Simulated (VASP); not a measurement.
Here is a VASP 6.6.1 calculation.

File INCAR:

```
SYSTEM = MoSe2
PREC = Accurate
ENCUT = 400
EDIFF = 1E-6
ISMEAR = 0
SIGMA = 0.02
LREAL = .FALSE.
LASPH = .TRUE.
NELM = 120
ALGO = Normal
ISIF = 2
LWAVE = .FALSE.
LCHARG = .FALSE.
LDIPOL = .TRUE.
IDIPOL = 3
DIPOL = 0.5 0.5 0.500
GGA = PE
IVDW = 12
NBANDS = 20
GGA_COMPAT = .FALSE.
NELMDL = -8
```

The input KPOINTS:

```
Automatic mesh
0
G
  9 9 1
  0 0 0
```

Contents of POSCAR:

```
MoSe2
1.0
    3.3260000000      0.0000000000      0.0000000000
   -1.6630000000      2.8804004930      0.0000000000
    0.0000000000      0.0000000000     32.6832869434
Se Mo
2 1
Direct
    0.3333333333      0.6666666667      0.4478518402
    0.3333333333      0.6666666667      0.5521253181
    0.0000000000      0.0000000000      0.4999876323
```

Potentials or basis: VASP PAW PBE potentials, release 64 (Se, Mo_sv).

Launch:

```bash
$ cat potpaw_PBE.64/Se/POTCAR potpaw_PBE.64/Mo_sv/POTCAR > POTCAR
$ mpirun -np 1 vasp_std > vasp.out
```

Problem. Estimate the dispersion energy per atom.

Solution. -0.336 eV.

Problem. Predict the largest force.

Solution. 0.646 eV/Å.

Problem. Predict the band gap on the k mesh.

Solution. 1.47 eV.

Forces on the atoms (eV/Å):
```
Se   0.000  0.000  0.646
Se   0.000  0.000 -0.646
Mo   0.000  0.000  0.000
```

Time and hardware: the PBE+D3(BJ) single point behind this (3 atoms in its input) took 86 s of wall time on one MPI rank of Intel Xeon Platinum 8259CL (Skylake/Cascade Lake). The host was shared with other jobs.
